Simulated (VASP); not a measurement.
# Dy2Ti (P6/mmm) in VASP: notebook

Dy2Ti is run at these levels: PBE; tasks: single point.

Program: VASP 6.6.1. These are calculated values, not measurements. Logs are shortened: lines on timing, memory, paths and dates and some standing lists are left out, and cuts for length are marked.

## 1. The cell of the first run

Symmetry: P6/mmm, No. 191, hexagonal system. Conventional cell: a = 5.441 Å, b = 5.441 Å, c = 3.122 Å, α = 90.00°, β = 90.00°, γ = 120.00°. Dy (site symmetry -6m2) has 5 Dy at 3.12 to 3.14 Å and 3 Ti at 3.14 Å within 4.1 Å. Ti (site symmetry 6/mmm) has 2 Ti at 3.12 Å and 6 Dy at 3.14 Å within 4.1 Å.

The cell was generated, and may not be a known phase.

## 2. Single point, PBE

INCAR

```
SYSTEM = Dy2Ti
ALGO = Normal
EDIFF = 1E-6
ENCUT = 600
GGA = PE
GGA_COMPAT = .FALSE.
ISIF = 2
ISMEAR = 0
LASPH = .TRUE.
LCHARG = .FALSE.
LMAXMIX = 6
LREAL = .FALSE.
LWAVE = .FALSE.
NBANDS = 33
NELM = 200
PREC = Accurate
SIGMA = 0.2
```

KPOINTS

```
k-points
0
G
  5 5 5
  0 0 0
```

POSCAR

```
Dy2Ti
1.0
    5.4408584079      0.0000000000      0.0000000000
   -2.7204292040      4.7119215996      0.0000000000
    0.0000000000      0.0000000000      3.1219529142
Dy Ti
2 1
Direct
    0.3333333333      0.6666666667      0.0000000000
    0.6666666667      0.3333333333      0.0000000000
    0.0000000000      0.0000000000      0.0000000000
```

Potentials or basis: VASP PAW PBE potentials, release 64 (Dy, Ti_sv).

Command:

```
> cat potpaw_PBE.64/Dy/POTCAR potpaw_PBE.64/Ti_sv/POTCAR > POTCAR
> mpirun -np 1 vasp_std > vasp.out
```

OUTCAR:

```text
SYSTEM = Dy2Ti
   EDIFF = 1E-6
   ENCUT = 600
   GGA = PE
   ISIF = 2
   ISMEAR = 0
   LASPH = .TRUE.
   LREAL = .FALSE.
   NELM = 200
   PREC = Accurate

 ion  position               nearest neighbor table
   1  0.333  0.667  0.000-   2 3.14   2 3.14   3 3.14   3 3.14   3 3.14   2 3.14
   2  0.667  0.333  0.000-   1 3.14   1 3.14   3 3.14   3 3.14   3 3.14   1 3.14
   3  0.000  0.000  0.000-   1 3.14   2 3.14   1 3.14   2 3.14   2 3.14   1 3.14

  LATTYP: Found a hexagonal cell.
 ALAT       =     5.4408584079
 C/A-ratio  =     0.5737978606

  Lattice vectors:

 A1 = (   5.4408584079,   0.0000000000,   0.0000000000)
 A2 = (  -2.7204292040,   4.7119215996,   0.0000000000)
 A3 = (   0.0000000000,   0.0000000000,   3.1219529142)

Analysis of symmetry for initial positions (statically):
=====================================================================
 Subroutine PRICEL returns:
 Original cell was already a primitive cell.

 Routine SETGRP: Setting up the symmetry group for a
 hexagonal supercell.

 Subroutine GETGRP returns: Found 24 space group operations
 (whereof 24 operations were pure point group operations)
 out of a pool of 24 trial point group operations.

The static configuration has the point symmetry D_6h.

Analysis of symmetry for dynamics (positions and initial velocities):
=====================================================================
 Subroutine PRICEL returns:
 Original cell was already a primitive cell.

 Routine SETGRP: Setting up the symmetry group for a
 hexagonal supercell.

 Subroutine GETGRP returns: Found 24 space group operations
 (whereof 24 operations were pure point group operations)
 out of a pool of 24 trial point group operations.

The dynamic configuration has the point symmetry D_6h.

 Subroutine INISYM returns: Found 24 space group operations
 (whereof 24 operations are pure point group operations),
 and found     1 'primitive' translations

----------------------------------------------------------------------------------------

                                     Primitive cell

  volume of cell :      80.0372

  direct lattice vectors                    reciprocal lattice vectors
     5.440858408  0.000000000  0.000000000     0.183794527  0.106113820  0.000000000
    -2.720429204  4.711921600  0.000000000     0.000000000  0.212227640  0.000000000
     0.000000000  0.000000000  3.121952914     0.000000000  0.000000000  0.320312326

  length of vectors
     5.440858408  5.440858408  3.121952914     0.212227640  0.212227640  0.320312326

  position of ions in fractional coordinates (direct lattice)
     0.333333333  0.666666667  0.000000000
     0.666666667  0.333333333  0.000000000
     0.000000000  0.000000000  0.000000000

  ion indices of the primitive-cell ions
   primitive index   ion index
                 1           1
                 2           2
                 3           3

----------------------------------------------------------------------------------------

 KPOINTS: k-points

Automatic generation of k-mesh.
 Grid dimensions read from file:
 generate k-points for:    5    5    5

 Generating k-lattice:

  Cartesian coordinates                     Fractional coordinates (reciprocal lattice)
     0.036758905  0.021222764  0.000000000     0.200000000  0.000000000  0.000000000
     0.000000000  0.042445528  0.000000000     0.000000000  0.200000000  0.000000000
     0.000000000  0.000000000  0.064062465     0.000000000  0.000000000  0.200000000

  Length of vectors
     0.042445528  0.042445528  0.064062465

  Shift w.r.t. Gamma in fractional coordinates (k-lattice)
     0.000000000  0.000000000  0.000000000

 Subroutine IBZKPT returns following result:
 ===========================================

 Found     15 irreducible k-points:

 Following reciprocal coordinates:
            Coordinates               Weight
  0.000000  0.000000  0.000000      1.000000
  0.200000  0.000000  0.000000      6.000000
  0.400000  0.000000  0.000000      6.000000
  0.200000  0.200000  0.000000      6.000000
  0.400000  0.200000  0.000000      6.000000
  0.000000  0.000000  0.200000      2.000000
  0.200000  0.000000  0.200000     12.000000
  0.400000  0.000000  0.200000     12.000000
  0.200000  0.200000  0.200000     12.000000
  0.400000  0.200000  0.200000     12.000000
  0.000000  0.000000  0.400000      2.000000
  0.200000  0.000000  0.400000     12.000000
  0.400000  0.000000  0.400000     12.000000
  0.200000  0.200000  0.400000     12.000000
  0.400000  0.200000  0.400000     12.000000
   k-points           NKPTS =     15   k-points in BZ     NKDIM =     15   number of bands    NBANDS=     33
   number of dos      NEDOS =    301   number of ions     NIONS =      3
   total plane-waves  NPLWV =  64512
   dimension x,y,z NGX =    48 NGY =   48 NGZ =   28
   dimension x,y,z NGXF=    96 NGYF=   96 NGZF=   56
   ions per type =               2   1
   NGX,Y,Z   is equivalent  to a cutoff of  14.67, 14.67, 14.91 a.u.
   NGXF,Y,Z  is equivalent  to a cutoff of  29.33, 29.33, 29.82 a.u.
 SYSTEM =  Dy2Ti
   PREC   = accura    normal or accurate (medium, high low for compatibility)
   ISTART =      0    job   : 0-new  1-cont  2-samecut
   ICHARG =      2    charge: 1-file 2-atom 10-const
   ISPIN  =      1    spin polarized calculation?
   LNONCOLLINEAR =      F non collinear calculations
   LSORBIT =      F    spin-orbit coupling
   LASPH  =      T    aspherical Exc in radial PAW
   ENCUT  =  600.0 eV  44.10 Ry    6.64 a.u.  10.87 10.87  6.24*2*pi/ulx,y,z
   NELM   =    200;   NELMIN=  2; NELMDL= -5     # of ELM steps
   EDIFF  = 0.1E-05   stopping-criterion for ELM
   LREAL  =      F    real-space projection
   EDIFFG = 0.1E-04   stopping-criterion for IOM
   NSW    =      0    number of steps for IOM
   IBRION =     -1    ionic relax: 0-MD 1-quasi-New 2-CG
   NFREE  =      0    steps in history (QN), initial steepest desc. (CG)
   ISIF   =      2    stress and relaxation
   ISYM   =      2    0-nonsym 1-usesym 2-fastsym
   POTIM  = 0.5000    time-step for ionic-motion
   TEBEG  =    0.0;   TEEND  =   0.0 temperature during run
   PSTRESS=    0.0 pullay stress
   NELECT =      52.0000    total number of electrons
   NUPDOWN=      -1.0000    fix difference up-down
   EMIN   =  10.00;   EMAX   =-10.00  energy-range for DOS
   EFERMI =   0.00;   METHOD = LEGACY
   ISMEAR =     0;   SIGMA  =   0.20  broadening in eV -4-tet -1-fermi 0-gaus
   EFERMI_NEDOS =   21; number of points for ismear=-14 and -15
   IALGO  =     38    algorithm
   IMIX   =      4    mixing-type and parameters
     AMIX     =   0.40;   BMIX     =  1.00
     AMIX_MAG =   1.60;   BMIX_MAG =  1.00
  volume/ion in A,a.u.               =      26.68       180.04
  Fermi-wavevector in a.u.,A,eV,Ry     =   1.417899  2.679441 27.353669  2.010438
  Thomas-Fermi vector in A             =   2.539081
   LORBIT       =      0    0 simple, 1 ext, 2 COOP (PROOUT), +10 PAW based schemes
   GGA     = PE    functional components
   LHFCALC =     F    Hartree Fock is set to
   AEXX    =    0.0000 exact exchange contribution
   IVDW    =     0    specifies the selected vdW correction
   LEPSILON=     F    determine dielectric tensor
   LRPA    =     F    only Hartree local field effects (RPA)
 non-spin polarized calculation
 Gauss-broadening in eV      SIGMA  =   0.20
  energy-cutoff  :      600.00
  volume of cell :       80.04
 maximum number of plane-waves:      2713
 NGX is ok and might be reduce to    48

 number of electron      51.9999997 magnetization

 Free energy of the ion-electron system (eV)
  ---------------------------------------------------
  ext. energy  EPLUGINS =         0.00000000
  ---------------------------------------------------
  free energy    TOTEN  =       -15.06988653 eV

  energy without entropy =      -14.09246807  energy(sigma->0) =      -14.58117730

 E-fermi :   3.5967     XC(G=0): -10.4331

 val. band max:        3.5960691106   @ k =   0.4000   0.0000   0.0000
 cond. band min:       3.5969571627   @ k =   0.4000   0.2000   0.2000
 fundamental gap:      0.0008880521
 Fermi energy:         3.5966848098

 k-point     1 :       0.0000    0.0000    0.0000
  band No.  band energies     occupation
      1     -53.4236      2.00000
      2     -41.4514      2.00000
      3     -41.3115      2.00000
      4     -29.6711      2.00000
      5     -29.6711      2.00000
      6     -29.5878      2.00000
[... 25 lines left out ...]
     32       3.9850      0.00604
     33       4.0192      0.00281

 k-point     2 :       0.2000    0.0000    0.0000
  band No.  band energies     occupation
      1     -53.4236      2.00000
      2     -41.4400      2.00000
      3     -41.3234      2.00000
      4     -29.6713      2.00000
      5     -29.6703      2.00000
      6     -29.5878      2.00000
[... 25 lines left out ...]
     32       4.1872      0.00003
     33       4.3820      0.00000

 k-point     3 :       0.4000    0.0000    0.0000
  band No.  band energies     occupation
      1     -53.4236      2.00000
      2     -41.4132      2.00000
      3     -41.3509      2.00000
      4     -29.6716      2.00000
      5     -29.6690      2.00000
      6     -29.5878      2.00000
[... 25 lines left out ...]
     32       4.3420      0.00000
     33       4.5595      0.00000

 k-point     4 :       0.2000    0.2000    0.0000
  band No.  band energies     occupation
      1     -53.4236      2.00000
      2     -41.4198      2.00000
      3     -41.3442      2.00000
      4     -29.6712      2.00000
      5     -29.6696      2.00000
      6     -29.5878      2.00000
[... 349 lines left out ...]
     32       4.3729      0.00000
     33       4.8231      0.00000

 k-point    14 :       0.2000    0.2000    0.4000
  band No.  band energies     occupation
      1     -53.4089      2.00000
      2     -41.3300      2.00000
      3     -41.2565      2.00000
      4     -29.7394      2.00000
      5     -29.6554      2.00000
      6     -29.6539      2.00000
[... 25 lines left out ...]
     32       3.9482      0.01294
     33       5.1299      0.00000

 k-point    15 :       0.4000    0.2000    0.4000
  band No.  band energies     occupation
      1     -53.4089      2.00000
      2     -41.3075      2.00000
      3     -41.2793      2.00000
      4     -29.7394      2.00000
      5     -29.6551      2.00000
      6     -29.6536      2.00000
[... 25 lines left out ...]
     32       3.9409      0.01494
     33       5.6510      0.00000

------------------------ aborting loop because EDIFF is reached ----------------------------------------

  FORCE on cell =-STRESS in cart. coord.  units (eV):
  Direction    XX          YY          ZZ          XY          YZ          ZX
  --------------------------------------------------------------------------------------
  -------------------------------------------------------------------------------------
  Total       -1.0766121     -1.0766121     -1.7668797      0.0000000      0.0000000      0.0000000
  in kB      -21.5515256    -21.5515256    -35.3692409      0.0000000      0.0000000      0.0000000
  external PRESSURE =     -26.1574307 kB  Pullay stress =       0.0000000 kB

 VOLUME and BASIS-vectors are now :
 -----------------------------------------------------------------------------
  energy-cutoff  :      600.00
  volume of cell :       80.04
      direct lattice vectors                 reciprocal lattice vectors
     5.440858408  0.000000000  0.000000000     0.183794527  0.106113820  0.000000000
    -2.720429204  4.711921600  0.000000000     0.000000000  0.212227640  0.000000000
     0.000000000  0.000000000  3.121952914     0.000000000  0.000000000  0.320312326

 POSITION                                       TOTAL-FORCE (eV/Angst)
 -----------------------------------------------------------------------------------
     -0.00000      3.14128      0.00000        -0.000000      0.000000     -0.000000
      2.72043      1.57064      0.00000         0.000000      0.000000      0.000000
      0.00000      0.00000      0.00000         0.000000      0.000000     -0.000000
 -----------------------------------------------------------------------------------
    total drift:                               -0.000000      0.000000      0.000000

  FREE ENERGIE OF THE ION-ELECTRON SYSTEM (eV)
  ---------------------------------------------------
  free  energy   TOTEN  =       -15.0698865261 eV

  energy  without entropy=      -14.0924680712  energy(sigma->0) =      -14.58117730
```

Wall time 3.8 min (1 thread of Intel Xeon 8481C, shared host); peak memory 0.28 GiB.

Results:

```
Free energy            : -15.0699 eV
Pressure               : -2.6 GPa
Band gap on the k mesh : zero (bands 26 and 27 overlap by 0.08 eV)
```

Levels at points of the mesh, in eV from the Fermi level:
| k point | band 25 | band 26 | band 27 | band 28 | band 29 | band 30 |
| --- | --- | --- | --- | --- | --- | --- |
| (0.00, 0.00, 0.00) | -0.02 | 0.01 | 0.07 | 0.10 | 0.11 | 0.11 |

Caveat: the k points lie up to 0.40 Å⁻¹ apart; spin-orbit coupling is left out, which moves the levels of the heavy elements; semilocal functionals describe open f shells poorly, which spoils levels, moments and volumes.

## 3. Single point, PBE

This run uses another cell than the first one, of 25.26 Å³/atom.

INCAR

```
SYSTEM = Dy2Ti
  PREC = Accurate
  ENCUT = 600
  EDIFF = 1E-6
  ISMEAR = 0
  SIGMA = 0.2
  LREAL = .FALSE.
  LASPH = .TRUE.
  NELM = 200
  ALGO = Normal
  ISIF = 2
  LWAVE = .FALSE.
  LCHARG = .FALSE.
  GGA = PE
  NBANDS = 33
  GGA_COMPAT = .FALSE.
  LMAXMIX = 6
```

KPOINTS

```
regular mesh
0
G
  5 5 6
  0 0 0
```

POSCAR

```
Dy2Ti
1.0
    5.2277777603      0.0000000000      0.0000000000
   -2.6138888802      4.5273883458      0.0000000000
    0.0000000000      0.0000000000      3.2011441891
Dy Ti
2 1
Direct
    0.3333333333      0.6666666667      0.0000000000
    0.6666666667      0.3333333333      0.0000000000
    0.0000000000      0.0000000000      0.5000000000
```

Potentials or basis: VASP PAW PBE potentials, release 64 (Dy, Ti_sv).

Command:

```
> cat potpaw_PBE.64/Dy/POTCAR potpaw_PBE.64/Ti_sv/POTCAR > POTCAR
> mpirun -np 1 vasp_std > vasp.out
```

Wall time 4.7 min (1 thread of Intel Xeon 8481C, shared host); peak memory 0.26 GiB.

Results (log left out):

| Item | Value |
| --- | --- |
| Free energy | -15.9278 eV |
| Pressure | -1.9 GPa |
| Band gap on the k mesh | zero (bands 26 and 27 overlap by 0.12 eV) |

Stress tensor (GPa, compression positive):
```
-1.42  0.00  0.00
 0.00 -1.42  0.00
 0.00  0.00 -2.73
```

Levels at points of the mesh, in eV from the Fermi level:
```csv
k point,band 22,band 23,band 24,band 25,band 26,band 27,band 28,band 29,band 30,band 31
"(0.00, 0.00, 0.00)",-0.08,-0.08,-0.08,-0.08,0.06,0.07,0.09,0.37,0.37,0.45
"(0.00, 0.00, 0.50)",-0.24,-0.13,-0.07,-0.07,-0.05,-0.05,0.01,0.07,0.09,0.11
```

Caveat: spin-orbit coupling is left out, which moves the levels of the heavy elements; semilocal functionals describe open f shells poorly, which spoils levels, moments and volumes.
